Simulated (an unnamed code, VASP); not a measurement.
**Ir: VASP beside the unnamed code**

```xyz
1
Lattice="0.0000 1.9270 1.9270 1.9270 0.0000 1.9270 1.9270 1.9270 0.0000" Properties=species:S:1:pos:R:3 pbc="T T T"
Ir    0.0000    0.0000    0.0000
```

Alike in both runs: task relaxation of cell and atoms; functional r2SCAN; k mesh 18 × 18 × 18; occupations gaussian, width 0.1 eV; no spin polarisation.

```csv
,VASP,unnamed code
version,VASP 6.6.1,unnamed code
potentials or method,"VASP PAW PBE potentials, release 64 (Ir)","scalar-relativistic, plane waves, PAW"
plane-wave cutoff (eV),600,500
valence electrons in the cell,9,17
```

|  | VASP | unnamed code | unnamed code less VASP |
| --- | --- | --- | --- |
| gap on the k mesh at the Fermi level, each at its own relaxed structure (eV) | none | none | - |
| relaxed volume (Å³/atom) | 14.29 | 14.20 | -0.093 |
| relaxed length of the cell vector where the two differ most in proportion (Å) | 2.724 | 2.718 | -0.0059 |

VASP's potentials were made for PBE, not for r2SCAN. A gap of «none» marks a metal or a gap that the smearing closes. VASP's potentials hold 9 valence electrons a cell and the unnamed code's 17, so a difference there can come from the potentials and not from the codes.

Neither program's run includes spin-orbit coupling.

How long it took:

- unnamed code: 12 s of wall time on 1 thread of an Intel Xeon 6975P-C (Granite Rapids), started by `dft run input.yaml --threads 1 --pin off --max-ram 2560MiB --backend cpu --events-out ev --progress --plain --runs-dir out`.

Each time is that of a single run on a shared host, so it is rough. The unnamed code's time covers its whole relaxation, of 5 steps. The unnamed code was a development build. These times show the scale of the cost.
